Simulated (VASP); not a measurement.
# ScZn (Pm-3m) in VASP: notebook, part 2 of 2

VASP 6.6.1. The steps go on from the part before.

**4. Vibrations by perturbation theory, LDA**

This run uses another cell than the first one, of 17.28 Å³/atom.

INCAR reads:

```
PREC = Accurate ; ENCUT = 520
EDIFF = 1E-8 ; ISMEAR = -1
SIGMA = 0.15 ; LREAL = False
LASPH = True ; NELM = 80
ALGO = Fast ; ISIF = 2
LWAVE = False ; LCHARG = False
GGA = CA ; NBANDS = 18
IBRION = 8 ; NSW = 1
```

KPOINTS reads:

```
Automatic mesh
0
Gamma
  14 14 14
```

POSCAR reads:

```
ScZn
1.0
    3.2570241457      0.0000000000      0.0000000000
    0.0000000000      3.2570241457      0.0000000000
    0.0000000000      0.0000000000      3.2570241457
Sc Zn
1 1
Direct
    0.0000000000      0.0000000000      0.0000000000
    0.5000000000      0.5000000000      0.5000000000
```

Potentials or basis: VASP PAW LDA potentials, release 64 (Sc_sv, Zn).

On the command line:

```sh
$ cat potpaw_LDA.64/Sc_sv/POTCAR potpaw_LDA.64/Zn/POTCAR > POTCAR
$ mpirun -np 1 vasp_std > vasp.out
```

OUTCAR:

```text
PREC = Accurate
   ENCUT = 520
   EDIFF = 1E-8
   ISMEAR = -1
   LREAL = False
   LASPH = True
   NELM = 80
   ISIF = 2
   GGA = CA
   IBRION = 8
   NSW = 1

 ion  position               nearest neighbor table
   1  0.000  0.000  0.000-   2 2.82   2 2.82   2 2.82   2 2.82   2 2.82   2 2.82   2 2.82   2 2.82

   2  0.500  0.500  0.500-   1 2.82   1 2.82   1 2.82   1 2.82   1 2.82   1 2.82   1 2.82   1 2.82

  LATTYP: Found a simple cubic cell.
 ALAT       =     3.2570241457

  Lattice vectors:

 A1 = (   3.2570241457,   0.0000000000,   0.0000000000)
 A2 = (   0.0000000000,   3.2570241457,   0.0000000000)
 A3 = (   0.0000000000,   0.0000000000,   3.2570241457)

Analysis of symmetry for initial positions (statically):
=====================================================================
 Subroutine PRICEL returns:
 Original cell was already a primitive cell.

 Routine SETGRP: Setting up the symmetry group for a
 simple cubic supercell.

 Subroutine GETGRP returns: Found 48 space group operations
 (whereof 48 operations were pure point group operations)
 out of a pool of 48 trial point group operations.

The static configuration has the point symmetry O_h .

Analysis of symmetry for dynamics (positions and initial velocities):
=====================================================================
 Subroutine PRICEL returns:
 Original cell was already a primitive cell.

 Routine SETGRP: Setting up the symmetry group for a
 simple cubic supercell.

 Subroutine GETGRP returns: Found 48 space group operations
 (whereof 48 operations were pure point group operations)
 out of a pool of 48 trial point group operations.

[... 687 lines left out ...]
    total drift:                                0.000000      0.000000     -0.000000

  FREE ENERGIE OF THE ION-ELECTRON SYSTEM (eV)
  ---------------------------------------------------
  free  energy   TOTEN  =        -9.4684841473 eV

  energy  without entropy=       -9.3413205251  energy(sigma->0) =       -9.40490234

[... ionic steps 2 to 3 ...]

--------------------------------------- Ionic step        4  -------------------------------------------

------------------------ aborting loop because EDIFF is reached ----------------------------------------

[... ionic steps 5 to 6 ...]

--------------------------------------- Ionic step        7  -------------------------------------------

 Free energy of the ion-electron system (eV)
  ---------------------------------------------------
  ---------------------------------------------------
  free energy    TOTEN  =        -0.20928084 eV

  energy without entropy =       -0.20928083

------------------------ aborting loop because EDIFF is reached ----------------------------------------

 INTERNAL STRAIN TENSOR  FOR ION    2  DIRECTION 1   (eV/Angst):
 -----------------------------------------------------------------------------
     0.00564  0.00000  0.00000
     0.00000  0.00141 -0.00000
     0.00000 -0.00000  0.00141

 INTERNAL STRAIN TENSOR FOR ION    2 for displacements in x,y,z  (eV/Angst):
          X           Y           Z          XY          YZ          ZX
  --------------------------------------------------------------------------------
  x     0.00000     0.00000     0.00000     0.00000     0.00000     0.00000
  y     0.00000     0.00000     0.00000     0.00000     0.00000     0.00000
  z     0.00000     0.00000     0.00000     0.00000     0.00000     0.00000

 SECOND DERIVATIVES (NOT SYMMETRIZED)
 ------------------------------------
               1X          1Y          1Z          2X          2Y          2Z
  1X    -4.262053    0.000000    0.000000    4.262053   -0.000000    0.000000
  1Y     0.000000   -4.262053   -0.000000   -0.000000    4.262053    0.000000
  1Z     0.000000    0.000000   -4.262053   -0.000000   -0.000000    4.262053
  2X     4.281025   -0.000000    0.000000   -4.281025    0.000000   -0.000000
  2Y    -0.000000    4.281025   -0.000000    0.000000   -4.281025    0.000000
  2Z    -0.000000   -0.000000    4.281025    0.000000    0.000000   -4.281025

 Eigenvectors and eigenvalues of the dynamical matrix
 ----------------------------------------------------

   1 f  =    6.258679 THz    39.324438 2PiTHz  208.767052 cm-1    25.883804 meV
             X         Y         Z           dx          dy          dz
      0.000000  0.000000  0.000000     0.769102   -0.000000    0.000000
      1.628512  1.628512  1.628512    -0.639126    0.000000    0.000000
[... 21 lines left out ...]
   6 f/i=    0.006832 THz     0.042926 2PiTHz    0.227885 cm-1     0.028254 meV
             X         Y         Z           dx          dy          dz
      0.000000  0.000000  0.000000     0.639126    0.000000    0.000000
      1.628512  1.628512  1.628512     0.769102    0.000000    0.000000

--------------------------------------------------------------------------------------------------------

 ELASTIC MODULI CONTR FROM IONIC RELAXATION (kBar)
 Direction    XX          YY          ZZ          XY          YZ          ZX
 --------------------------------------------------------------------------------
 XX           0.0000      0.0000      0.0000      0.0000      0.0000      0.0000
 YY           0.0000      0.0000      0.0000      0.0000      0.0000      0.0000
 ZZ           0.0000      0.0000      0.0000      0.0000      0.0000      0.0000
 XY           0.0000      0.0000      0.0000      0.0000      0.0000      0.0000
 YZ           0.0000      0.0000      0.0000      0.0000      0.0000      0.0000
 ZX           0.0000      0.0000      0.0000      0.0000      0.0000      0.0000
 --------------------------------------------------------------------------------
```

stdout:

```text
POSCAR found type information on POSCAR ScZn
 POSCAR found :  2 types and       2 ions
 scaLAPACK will be used
 LDA part: xc-table for (Slater(with rela. corr.)+CA(PZ))
 , standard interpolation
 POSCAR, INCAR and KPOINTS ok, starting setup
 FFT: planning ... GRIDC
 FFT: planning ... GRID_SOFT
 FFT: planning ... GRID
 WAVECAR not read
 entering main loop
 Linear response reoptimize wavefunctions to high precision
 Linear response DOF=           2
 Linear response progress:
 first order change of Fermi-energy   0.57730E-03
 force on displaced ion       1 direction 1 :  -4.262   0.000   0.000
 Linear response progress:
 first order change of Fermi-energy  -0.24572E-03
 force on displaced ion       2 direction 1 :  -4.281   0.000   0.000
 Linear response finished
```

Run time: 4.9 min. Hardware: 1 thread of Intel Xeon Platinum 8259CL at 2.50GHz (Skylake/Cascade Lake), shared host; peak memory 0.45 GiB.

What came out:

* Highest phonon frequency at Γ: 209 cm⁻¹

Phonon frequencies in cm⁻¹ (negative: imaginary):
| q point | frequencies |
| --- | --- |
| (0.000, 0.000, 0.000) | 0 0 0 209 209 209 |
